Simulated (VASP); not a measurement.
**SiC: single point with r2SCAN**

Crystal: SiC.

```
CELL_PARAMETERS angstrom
4.35629 0.00000 0.00000
0.00000 -4.35629 0.00000
0.00000 0.00000 -4.35629
ATOMIC_POSITIONS crystal
Si 0.00000 0.00000 0.00000
Si 0.50000 0.50000 0.00000
Si 0.50000 0.00000 0.50000
Si 0.00000 0.50000 0.50000
C 0.75000 0.75000 0.70868
C 0.25000 0.25000 0.75000
C 0.25000 0.75000 0.25000
C 0.75000 0.25000 0.25000
```

This cell differs from its parent crystal: atom 5 (C) moved +0.180 Å along Cartesian [0 0 1].

```json
{
 "Program": "VASP 6.6.1",
 "Task": "single point",
 "Functional": "r2SCAN",
 "Potentials or basis": "VASP PAW PBE potentials, release 64 (Si, C)",
 "Cutoff": "520 eV",
 "k mesh": "6 × 6 × 6",
 "Occupations": "gaussian, width 0.05 eV",
 "Spin": "no spin polarisation"
}
```

The pressure is 1.1 GPa. The largest force is 4.230 eV/Å. The band gap on the k mesh is 1.49 eV.

Forces on the atoms (eV/Å):
```
Si  -0.295  0.295  0.721
Si   0.295 -0.295  0.721
Si  -0.678 -0.678  0.997
Si   0.678  0.678  0.997
C    0.000  0.000 -4.230
C    0.000  0.000 -0.192
C    0.000  0.000  0.494
C    0.000  0.000  0.494
```

Stress tensor (GPa, compression positive):
```
 1.76  2.82  0.00
 2.82  1.76  0.00
 0.00  0.00 -0.33
```

Levels at points of the mesh, in eV from the valence-band top:
```
           k point  band 12  band 13  band 14  band 15  band 16  band 17  band 18  band 19  band 20  band 21
(0.00, 0.00, 0.00)    -3.55    -3.35    -0.44    -0.29     0.00     1.49     1.51     1.61     4.35     4.61
(0.50, 0.00, 0.00)    -3.71    -2.24    -2.24    -2.18    -2.14     4.26     4.29     5.41     5.45     6.48
(0.00, 0.00, 0.50)    -3.62    -2.60    -2.31    -2.18    -1.90     4.25     4.32     5.52     5.61     6.59
(0.50, 0.50, 0.00)    -4.59    -1.83    -1.47    -1.45    -1.13     5.53     5.74     5.89     6.09     8.77
(0.00, 0.50, 0.50)    -4.52    -1.62    -1.46    -1.40    -1.23     5.60     5.63     5.94     5.98     8.58
(0.50, 0.50, 0.50)    -1.33    -1.33    -1.31    -1.21    -0.86     5.62     5.73     5.76     5.78     7.15
```

Wall time 110 s on 1 thread of Intel(R) Xeon(R) 6975P-C (Granite Rapids) (shared host), peak memory 0.23 GiB.

Caveat: the cell differs from its parent crystal (atom 5 (C) moved +0.180 Å along Cartesian [0 0 1]); the PAW data sets were made with another functional, which shifts forces and pressure a little. A k mesh can miss the band edges.
